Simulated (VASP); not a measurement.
Set up this calculation in VASP 6.6.1, as the native input.

```
Task                   : relaxation of cell and atoms
Functional             : PBE
Potentials or basis    : VASP PAW PBE potentials, release 64 (Pb_d)
Cutoff                 : 600 eV
k mesh                 : 11 × 11 × 11
Occupations            : fermi-dirac, width 0.05 eV
Spin                   : no spin polarisation
Target pressure        : 40 GPa
Dipole correction      : no
Further INCAR settings : ALGO = Normal; EDIFF = 1e-06; IBRION = 2; EDIFFG = -0.03; NSW = 60; ISIF = 3
```

The structure of Pb lies in POSCAR:

```
Pb
1.0
    0.0000000000      3.4050000000      3.4050000000
    3.4050000000      0.0000000000      3.4050000000
    3.4050000000      3.4050000000      0.0000000000
Pb
2
Direct
    0.0000000000      0.0000000000      0.0000000000
    0.2500000000      0.2500000000      0.2500000000
```

This isn't the form of Pb at room conditions, which is fcc.

These files were run (other wordings do the same):

INCAR

```
SYSTEM = Pb
PREC = Accurate
ENCUT = 600
EDIFF = 1E-6
ISMEAR = -1
SIGMA = 0.05
LREAL = .FALSE.
LASPH = .TRUE.
NELM = 100
ALGO = Normal
ISIF = 3
LWAVE = .FALSE.
LCHARG = .FALSE.
GGA = PE
IBRION = 2
NSW = 60
EDIFFG = -0.03
PSTRESS = 400.0
```

KPOINTS

```
Automatic mesh
0
G
  11 11 11
  0 0 0
```

Potentials or basis: VASP PAW PBE potentials, release 64 (Pb_d).

Launch:

```bash
$ cat potpaw_PBE.64/Pb_d/POTCAR > POTCAR
$ mpirun -np 1 vasp_std > vasp.out
```

It gave:

```
Relaxed volume                                             : 27.03 Å³/atom
Relaxed cell                                               : a = 4.244 Å, b = 4.244 Å, c = 4.244 Å, α = 60.00°, β = 60.00°, γ = 60.00°
Space group after relaxing (to 0.1 Å)                      : Fd-3m (No. 227)
Energy change on relaxing (the run minimises the enthalpy) : +1269.0 meV/atom
Ionic steps                                                : 9
Pressure after relaxing                                    : 40.0 GPa
Band gap on the k mesh                                     : zero (bands 14 and 15 overlap by 1.16 eV)
```

Caveat: the cell is relaxed towards a set pressure, so the run minimises the enthalpy, not the energy; the volume moved by over 15 % at a fixed basis, so the end points are rough; spin-orbit coupling is left out, which moves the levels of the heavy elements.

Wall time 14 min on 1 thread of Intel(R) Xeon(R) 6975P-C (Granite Rapids), on a shared host, peak memory 0.33 GiB.
